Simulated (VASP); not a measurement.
Set up this calculation in VASP 6.6.1, as the native input.

```yaml
Task: single point
Functional: PBE
Potentials_or_basis: VASP PAW PBE potentials, release 64 (Ca_sv)
Cutoff: 400 eV
k_mesh: 12 × 12 × 1
Occupations: fermi-dirac, width 0.05 eV
Spin: no spin polarisation
Dipole_correction: yes
Further_INCAR_settings: ALGO = Normal; EDIFF = 1e-06; NBANDS = 11; NELMDL = -8
```

The structure of Ca lies in POSCAR:

```
Ca
1.0
    3.9724315343      0.0000000000      0.0000000000
   -1.9862157672      3.4402266235      0.0000000000
    0.0000000000      0.0000000000     16.0000000000
Ca
1
Direct
    0.0000000000      0.0000000000      0.5000000000
```

This cell differs from its parent crystal: plane stretched by 1.03.

These files were run (other wordings do the same):

INCAR

```
PREC = Accurate
ENCUT = 400
EDIFF = 1E-6
ISMEAR = -1
SIGMA = 0.05
LREAL = False
LASPH = True
NELM = 120
ALGO = Normal
ISIF = 2
LWAVE = False
LCHARG = False
LDIPOL = True
IDIPOL = 3
DIPOL = 0.5 0.5 0.500
GGA = PE
NBANDS = 11
GGA_COMPAT = False
NELMDL = -8
```

KPOINTS

```
Automatic mesh
0
Gamma
  12 12 1
```

Potentials or basis: VASP PAW PBE potentials, release 64 (Ca_sv).

Run with:

```bash
$ cat potpaw_PBE.64/Ca_sv/POTCAR > POTCAR
$ mpirun -np 1 vasp_std > vasp.out
```

It gave:

```
Band gap on the k mesh : zero (bands 5 and 6 overlap by 0.36 eV)
```

Caveat: the cell differs from its parent crystal (plane stretched by 1.03).

Run time: 41 s on 1 thread of Intel Xeon 8481C, on a shared host, peak memory 0.25 GiB.
